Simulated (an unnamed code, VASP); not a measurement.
## Ti5Si in VASP and in the unnamed code

```
CELL_PARAMETERS angstrom
2.39803 1.38451 4.32740
-2.39803 1.38451 4.32740
0.00000 -2.76901 4.32740
ATOMIC_POSITIONS crystal
Ti 0.15136 0.15136 0.15136
Ti 0.60456 0.39544 0.00000
Ti 0.00000 0.60456 0.39544
Ti 0.84864 0.84864 0.84864
Ti 0.39544 0.00000 0.60456
Si 0.50000 0.50000 0.50000
```

Change from the starting cell: strain -0.050 along x and y, -0.025 along z, atoms carried along.

Alike in both runs: task single point; functional PBE; k mesh 12 × 12 × 12; occupations gaussian, width 0.15 eV; no spin polarisation.

|  | VASP | unnamed code |
| --- | --- | --- |
| version | VASP 6.6.1 | unnamed code |
| potentials or method | VASP PAW PBE potentials, release 64 (Ti_sv, Si) | scalar-relativistic, plane waves, PAW |
| plane-wave cutoff (eV) | 520 | 420 |
| valence electrons in the cell | 64 | 64 |

|  | VASP | unnamed code | unnamed code less VASP |
| --- | --- | --- | --- |
| gap on the k mesh at the Fermi level (eV) | none | none | - |
| pressure (GPa) | 19.2 | 19.6 | +0.34 |
| traceless stress, the component that is largest in VASP (GPa) | -1.11 | -1.08 | +0.033 |
| rms of the force components (eV/Å) | 0.088 | 0.088 | -0.0006 |

Atom by atom the forces differ by 0.001 eV/Å (rms over components). A gap of «none» marks a metal or a gap that the smearing closes.

Run times:

|  | VASP | unnamed code |
| --- | --- | --- |
| wall time | not given | 17 s |
| run on | 1 core | 2 threads |
| processor | Intel Xeon 6975P-C (Granite Rapids) | Intel Xeon 6975P-C (Granite Rapids) |
| launch command | `mpirun -np 1 vasp_std > vasp.out` | `dft run input.yaml --threads 2 --pin off --max-ram 5120MiB --backend cpu --events-out ev --progress --plain --runs-dir out` |

Each time is that of a single run on a shared host, so it is rough. A time includes anything else that the run computed. The unnamed code was a development build.
